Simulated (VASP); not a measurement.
Write the native input for VASP 6.6.1 that does the following.

```yaml
Task: single point
Functional: PBE
Potentials_or_basis: VASP PAW PBE potentials, release 64 (Zr_sv, Ta_pv, Ge_d)
Cutoff: 500 eV
k_mesh: 6 × 6 × 4
Occupations: gaussian, width 0.1 eV
Spin: collinear spin
Starting_moments: "[1.0, 1.0, 0.0, 0.0, 0.0] μB"
Dipole_correction: no
Further_INCAR_settings: ALGO = Normal; EDIFF = 1e-06; NBANDS = 44
```

The structure of Zr2TaGe2 lies in POSCAR:

```
Zr2TaGe2
1.0
    4.0729929812      0.0000000000      0.0000000000
   -2.0364964906      3.5273153911      0.0000000000
    0.0000000000      0.0000000000      7.1590578148
Zr Ta Ge
2 1 2
Direct
    0.3333333333      0.6666666667      0.6466462421
    0.6666666667      0.3333333333      0.3533537579
    0.0000000000      0.0000000000      0.0000000000
    0.3333333333      0.6666666667      0.1838722585
    0.6666666667      0.3333333333      0.8161277415
```

The cell was generated, and may not be a known phase.

The input as run:

INCAR

```
SYSTEM = Zr2TaGe2
PREC = Accurate
ENCUT = 500
EDIFF = 1E-6
ISMEAR = 0
SIGMA = 0.1
LREAL = .False.
LASPH = .True.
NELM = 200
ALGO = Normal
ISIF = 2
LWAVE = .False.
LCHARG = .False.
ISPIN = 2
MAGMOM = 1 1 0 0 0
LORBIT = 11
LMAXMIX = 4
GGA = PE
NBANDS = 44
GGA_COMPAT = .False.
```

KPOINTS

```
Automatic mesh
0
Gamma
  6 6 4
  0 0 0
```

Potentials or basis: VASP PAW PBE potentials, release 64 (Zr_sv, Ta_pv, Ge_d).

Run with:

```bash
$ cat potpaw_PBE.64/Zr_sv/POTCAR potpaw_PBE.64/Ta_pv/POTCAR potpaw_PBE.64/Ge_d/POTCAR > POTCAR
$ mpirun -np 1 vasp_std > vasp.out
```

Results of the run:

```
Pressure                                              : -0.2 GPa
Largest force                                         : 0.015 eV/Å
Net moment                                            : 0.00 μB per cell
Valence electrons inside the program's atomic spheres : Zr 9.81; Ta 8.71; Ge 12.59
```

Wall time 7.3 min on 1 thread of Oxide Virtual Turin-like Processor, on a shared host, peak memory 0.32 GiB.
